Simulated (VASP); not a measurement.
Wanted: the native input for a VASP 6.6.1 run.

```
Task                   : single point
Functional             : PBE
Potentials or basis    : VASP PAW PBE potentials, release 64 (Sr_sv, O)
Cutoff                 : 600 eV
k mesh                 : 8 × 8 × 8
Occupations            : gaussian, width 0.02 eV
Spin                   : no spin polarisation
Dipole correction      : no
Further INCAR settings : ALGO = Normal; EDIFF = 1e-06; NBANDS = 15
```

The structure of SrO lies in POSCAR:

```
SrO
1.0
    0.0000000000      2.5974675052      2.5974675052
    2.5974675052      0.0000000000      2.5974675052
    2.5974675052      2.5974675052      0.0000000000
Sr O
1 1
Direct
    0.0000000000      0.0000000000      0.0000000000
    0.5000000000      0.5000000000      0.5000000000
```

These files were run (other wordings do the same):

INCAR

```
PREC = Accurate
ENCUT = 600
EDIFF = 1E-6
ISMEAR = 0
SIGMA = 0.02
LREAL = F
LASPH = T
NELM = 120
ALGO = Normal
ISIF = 2
LWAVE = F
LCHARG = T
GGA = PE
LELF = T
LVHAR = T
NBANDS = 15
GGA_COMPAT = F
```

KPOINTS

```
Automatic mesh
0
Gamma
  8 8 8
```

Potentials or basis: VASP PAW PBE potentials, release 64 (Sr_sv, O).

The run is started by

```bash
$ cat potpaw_PBE.64/Sr_sv/POTCAR potpaw_PBE.64/O/POTCAR > POTCAR
$ mpirun -np 1 vasp_std > vasp.out
```

Results of the run:

```yaml
Pressure: 0.4 GPa
Band_gap_on_the_k_mesh: 3.28 eV (least direct gap 3.39 eV)
```

Run time: 22 s on 1 thread of Intel(R) Xeon(R) Processor (Emerald Rapids), on a shared host, peak memory 0.18 GiB.
